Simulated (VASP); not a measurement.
Input of a VASP 6.6.1 run:

The input INCAR:

```
SYSTEM = CmP
PREC = Accurate
ENCUT = 520
EDIFF = 1E-6
ISMEAR = 0
SIGMA = 0.05
LREAL = .False.
LASPH = .True.
NELM = 150
ALGO = Normal
ISIF = 2
LWAVE = .False.
LCHARG = .True.
ISPIN = 2
MAGMOM = 7.54 -0.14
LORBIT = 11
LMAXMIX = 6
LDAU = .True.
LDAUTYPE = 2
LDAUL = 3 -1
LDAUU = 4 0
LDAUJ = 0 0
LDAUPRINT = 1
GGA = PE
LELF = .True.
LVHAR = .True.
NBANDS = 22
```

File KPOINTS:

```
regular mesh
0
Gamma
  6 6 6
  0 0 0
```

The input POSCAR:

```
CmP
1.0
    4.0309023067      0.0000000000      0.0000000000
   -2.0154511533      3.4908637978      0.0000000000
    0.0000000000      0.0000000000      3.6451059601
Cm P
1 1
Direct
    0.0000000000      0.0000000000      0.0000000000
    0.6666666667      0.3333333333      0.5000000000
```

Potentials or basis: VASP PAW PBE potentials, release 64 (Cm, P).

Command:

```bash
$ cat potpaw_PBE.64/Cm/POTCAR potpaw_PBE.64/P/POTCAR > POTCAR
$ mpirun -np 1 vasp_std > vasp.out
```

Question: Predict the net moment.

Answer: 7.06 μB per cell.

Question: Predict the site moments.

Answer: Cm +6.93; P -0.10 μB.

Question: Estimate the pressure.

Answer: -1.6 GPa.

Eigenvalues of the final occupation matrices:
```csv
site,spin,trace,eigenvalues
site 1 f,1,6.93,0.99 0.99 0.99 0.99 0.99 0.99 0.99
site 1 f,2,0.07,0.00 0.01 0.01 0.01 0.01 0.02 0.02
```

Caveat: the magnetic or orbital state may not be the lowest; spin-orbit coupling is left out, which moves the levels of the heavy elements; the U is typed as a test and isn't derived for this compound.

The PBE+U single point behind this (2 atoms in its input) needed 45 s of wall time on one MPI rank of Intel Xeon 6975P-C (Granite Rapids). The host was shared, so the time is rough.
